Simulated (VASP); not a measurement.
# Mg5O (P-6m2) in VASP: relaxation of cell and atoms with PBE

Aim: the relaxation of cell and atoms of Mg5O with PBE.

Everything below comes from runs of VASP 6.6.1. Logs are shortened: lines on timing, memory, paths and dates and some standing lists are left out, and cuts for length are marked.

## (1) The cell of the first run

Symmetry: P-6m2, No. 187, hexagonal system. The conventional cell has a = 3.125 Å, b = 3.125 Å, c = 14.824 Å, α = 90.00°, β = 90.00°, γ = 120.00°. Mg (site symmetry 3m) has 3 O at 2.83 Å and 9 Mg at 3.13 to 3.19 Å within 3.7 Å. Within 4.1 Å of Mg (site symmetry 3m) lie 12 Mg at 3.13 to 3.19 Å. Mg (site symmetry -6m2) has 12 Mg at 3.13 to 3.17 Å within 4.1 Å. Within 3.7 Å of O (site symmetry -6m2) lie 6 Mg at 2.83 Å and 6 O at 3.13 Å.

The cell was generated, and may not be a known phase.

## (2) Relaxation of cell and atoms, PBE

INCAR

```
SYSTEM = Mg5O
  PREC = Accurate
  ENCUT = 600
  EDIFF = 1E-7
  ISMEAR = 0
  SIGMA = 0.2
  LREAL = .False.
  LASPH = .True.
  NELM = 120
  ALGO = Normal
  ISIF = 3
  LWAVE = .False.
  LCHARG = .False.
  GGA = PE
  IBRION = 2
  NSW = 36
  EDIFFG = -0.08
  GGA_COMPAT = .False.
  NELMIN = 4
```

KPOINTS

```
regular mesh
0
Gamma
  6 6 1
  0 0 0
```

POSCAR

```
Mg5O
1.0
    3.1253865600      0.0000000000      0.0000000000
   -1.5626932800      2.7066641500      0.0000000000
    0.0000000000      0.0000000000     14.8242280100
Mg O
5 1
Direct
    0.6666666700      0.3333333300      0.8533704300
    0.0000000000      0.0000000000      0.6760535800
    0.6666666700      0.3333333300      0.5000000000
    0.0000000000      0.0000000000      0.3239464200
    0.6666666700      0.3333333300      0.1466295700
    0.0000000000      0.0000000000      0.0000000000
```

Potentials or basis: VASP PAW PBE potentials, release 64 (Mg, O).

On the command line:

```console
cat potpaw_PBE.64/Mg/POTCAR potpaw_PBE.64/O/POTCAR > POTCAR
mpirun -np 1 vasp_std > vasp.out
```

OUTCAR:

```text
SYSTEM = Mg5O
   PREC = Accurate
   ENCUT = 600
   EDIFF = 1E-7
   ISMEAR = 0
   LREAL = .False.
   LASPH = .True.
   NELM = 120
   ISIF = 3
   GGA = PE
   IBRION = 2
   NSW = 36
   EDIFFG = -0.08
   NELMIN = 4

 ion  position               nearest neighbor table
   1  0.667  0.333  0.853-   2 3.19   2 3.19   2 3.19
   2  0.000  0.000  0.676-   3 3.17   3 3.17   3 3.17   1 3.19   1 3.19   1 3.19
   3  0.667  0.333  0.500-   2 3.17   4 3.17   2 3.17   4 3.17   2 3.17   4 3.17
   4  0.000  0.000  0.324-   3 3.17   3 3.17   3 3.17   5 3.19   5 3.19   5 3.19
   5  0.667  0.333  0.147-   4 3.19   4 3.19   4 3.19
   6  0.000  0.000  0.000-

  LATTYP: Found a hexagonal cell.
 ALAT       =     3.1253865600
 C/A-ratio  =     4.7431662373

  Lattice vectors:

 A1 = (   3.1253865600,   0.0000000000,   0.0000000000)
 A2 = (  -1.5626932800,   2.7066641500,   0.0000000000)
 A3 = (   0.0000000000,   0.0000000000,  14.8242280100)

Analysis of symmetry for initial positions (statically):
=====================================================================
 Subroutine PRICEL returns:
 Original cell was already a primitive cell.

 Routine SETGRP: Setting up the symmetry group for a
 hexagonal supercell.

 Subroutine GETGRP returns: Found 12 space group operations
 (whereof 12 operations were pure point group operations)
 out of a pool of 24 trial point group operations.

The static configuration has the point symmetry D_3h.

Analysis of symmetry for dynamics (positions and initial velocities):
=====================================================================
 Subroutine PRICEL returns:
 Original cell was already a primitive cell.

 Routine SETGRP: Setting up the symmetry group for a
 hexagonal supercell.

 Subroutine GETGRP returns: Found 12 space group operations
 (whereof 12 operations were pure point group operations)
 out of a pool of 24 trial point group operations.

The dynamic configuration has the point symmetry D_3h.

 Subroutine INISYM returns: Found 12 space group operations
 (whereof 12 operations are pure point group operations),
 and found     1 'primitive' translations

----------------------------------------------------------------------------------------

                                     Primitive cell

  volume of cell :     125.4037

  direct lattice vectors                    reciprocal lattice vectors
     3.125386560  0.000000000  0.000000000     0.319960421  0.184729236  0.000000000
    -1.562693280  2.706664150  0.000000000     0.000000000  0.369458472  0.000000000
     0.000000000  0.000000000 14.824228010     0.000000000  0.000000000  0.067457138

  length of vectors
     3.125386560  3.125386553 14.824228010     0.369458471  0.369458472  0.067457138

[... 101 lines left out ...]
 conjugate gradient relaxation of ions
 non-spin polarized calculation
 Gauss-broadening in eV      SIGMA  =   0.20
  energy-cutoff  :      600.00
  volume of cell :      125.40
 maximum number of plane-waves:      4223
 NGX is ok and might be reduce to    28

--------------------------------------- Ionic step        1  -------------------------------------------

 number of electron      15.9999997 magnetization

 Free energy of the ion-electron system (eV)
  ---------------------------------------------------
  ext. energy  EPLUGINS =         0.00000000
  ---------------------------------------------------
  free energy    TOTEN  =       -12.59738455 eV

  energy without entropy =      -12.47266651  energy(sigma->0) =      -12.53502553

------------------------ aborting loop because EDIFF is reached ----------------------------------------

  FORCE on cell =-STRESS in cart. coord.  units (eV):
  Direction    XX          YY          ZZ          XY          YZ          ZX
  --------------------------------------------------------------------------------------
  -------------------------------------------------------------------------------------
  Total        0.7992566      0.7992566    -10.3376009     -0.0000000      0.0000000      0.0000000
  in kB       10.2114316     10.2114316   -132.0748559     -0.0000000      0.0000000      0.0000000
  external PRESSURE =     -37.2173309 kB  Pullay stress =       0.0000000 kB
[... 67 lines left out ...]
--------------------------------------- Ionic step        3  -------------------------------------------

 number of electron      15.9999999 magnetization

 E-fermi :   5.2726     XC(G=0):  -9.7505

 val. band max:        5.2188944827   @ k =   0.3333   0.0000   0.0000
 cond. band min:       5.3563035924   @ k =   0.3333   0.1667   0.0000
 fundamental gap:      0.1374091096
 Fermi energy:         5.2726431523

 k-point     1 :       0.0000    0.0000    0.0000
  band No.  band energies     occupation
      1     -15.7060      2.00000
      2      -2.9275      2.00000
      3      -2.8981      2.00000
      4      -0.2187      2.00000
      5      -0.2187      2.00000
      6      -0.1016      2.00000
      7       0.4684      2.00000
      8       4.7636      1.99968
      9       5.4454      0.22198
     10       9.3119      0.00000
     11      12.0966      0.00000
     12      13.8865      0.00000
[... 121 lines left out ...]
  FREE ENERGIE OF THE ION-ELECTRON SYSTEM (eV)
  ---------------------------------------------------
  free  energy   TOTEN  =       -13.1750922191 eV

  energy  without entropy=      -13.1182579425  energy(sigma->0) =      -13.14667508

[... ionic steps 4 to 20 ...]

--------------------------------------- Ionic step       21  -------------------------------------------

 number of electron      16.0000002 magnetization

------------------------ aborting loop because EDIFF is reached ----------------------------------------
[... 75 lines left out ...]
--------------------------------------- Ionic step       23  -------------------------------------------

 number of electron      16.0000002 magnetization

 Free energy of the ion-electron system (eV)
  ---------------------------------------------------
  ext. energy  EPLUGINS =         0.00000000
  ---------------------------------------------------
  free energy    TOTEN  =       -16.71884552 eV

  energy without entropy =      -16.68276723  energy(sigma->0) =      -16.70080637

 E-fermi :   3.6218     XC(G=0):  -8.9827

 val. band max:        3.6195740598   @ k =   0.3333   0.3333   0.0000
 cond. band min:       3.8045941936   @ k =   0.3333   0.1667   0.0000
 fundamental gap:      0.1850201338
 Fermi energy:         3.6218331745

 k-point     1 :       0.0000    0.0000    0.0000
  band No.  band energies     occupation
      1     -16.0894      2.00000
      2      -3.7814      2.00000
      3      -3.4464      2.00000
      4      -1.9912      2.00000
      5      -1.6139      2.00000
      6      -0.0784      2.00000
      7      -0.0784      2.00000
      8       1.0682      2.00000
      9       2.0331      2.00000
     10       5.7501      0.00000
     11       5.8353      0.00000
     12       9.4390      0.00000
[... 121 lines left out ...]
  FREE ENERGIE OF THE ION-ELECTRON SYSTEM (eV)
  ---------------------------------------------------
  free  energy   TOTEN  =       -16.7188455156 eV

  energy  without entropy=      -16.6827672329  energy(sigma->0) =      -16.70080637

 reached required accuracy - stopping structural energy minimisation
```

It took 9.9 min on 1 thread of Intel Xeon 8481C, shared host; peak memory 0.31 GiB.

What came out:

```
Free energy                           : -16.7188 eV
Relaxed volume                        : 18.26 Å³/atom
Relaxed cell                          : a = 3.091 Å, b = 3.091 Å, c = 13.237 Å, α = 90.00°, β = 90.00°, γ = 120.00°
Space group after relaxing (to 0.1 Å) : P-6m2 (No. 187)
Energy gained by relaxing             : 686.9 meV/atom
Ionic steps                           : 23
Pressure after relaxing               : 0.0 GPa
Largest force after relaxing          : 0.074 eV/Å
Band gap on the k mesh                : zero (bands 8 and 9 overlap by 1.77 eV)
```

Forces in eV/Å, atoms in the order of the input:
```
Mg   0.000  0.000  0.023
Mg   0.000  0.000  0.074
Mg   0.000  0.000  0.000
Mg   0.000  0.000 -0.074
Mg   0.000  0.000 -0.023
O    0.000  0.000  0.000
```

Stress tensor (GPa, compression positive):
```
 0.08  0.00  0.00
 0.00  0.08  0.00
 0.00  0.00 -0.20
```

The path:
```csv
step,energy change (eV),largest force (eV/Å),pressure (GPa),volume (Å³)
1,0.0000,2.4494,-3.72,125.40
2,-1.4826,3.0792,-2.71,116.46
3,-0.5777,2.4754,21.33,88.07
4,-2.2887,3.4291,0.95,106.76
5,-2.5370,2.0549,7.78,97.54
6,-2.6326,2.6005,5.38,100.07
7,-3.1336,0.9329,4.30,103.39
8,-3.1529,0.9012,4.26,102.87
9,-3.6945,0.5648,-0.59,110.40
10,-3.8086,0.4476,-2.61,115.14
11,-3.7762,0.5716,-5.35,124.59
12,-3.8512,0.4960,-3.41,117.82
13,-3.8401,0.5140,-4.76,122.09
14,-3.8619,0.5093,-3.83,119.11
15,-4.0426,0.3833,-1.30,112.78
16,-4.0443,0.3865,-0.98,112.23
17,-4.0821,0.3401,0.11,109.81
18,-4.0853,0.3694,0.57,108.93
19,-4.1084,0.1750,0.38,108.76
20,-4.1100,0.1197,0.33,108.70
21,-4.1170,0.1820,-0.13,109.51
22,-4.1170,0.1865,-0.14,109.54
23,-4.1215,0.0736,-0.01,109.56
```

Final structure:
```
Mg O
1.0
     3.09147    0.00000    0.00000
    -1.54574    2.67730    0.00000
     0.00000    0.00000   13.23721
Mg O
5 1
Direct
  0.66667 0.33333 0.89994
  0.00000 0.00000 0.70049
  0.66667 0.33333 0.50000
  0.00000 0.00000 0.29951
  0.66667 0.33333 0.10006
  0.00000 0.00000 0.00000
```

Caveat: the k points lie up to 0.47 Å⁻¹ apart in the final cell, too coarse for converged energies and pressures of a metal; the relaxation stopped at a loose force limit of 0.08 eV/Å, so its end isn't a converged minimum.

The gap in the log of VASP goes by the Fermi energy; the results here count the filled bands.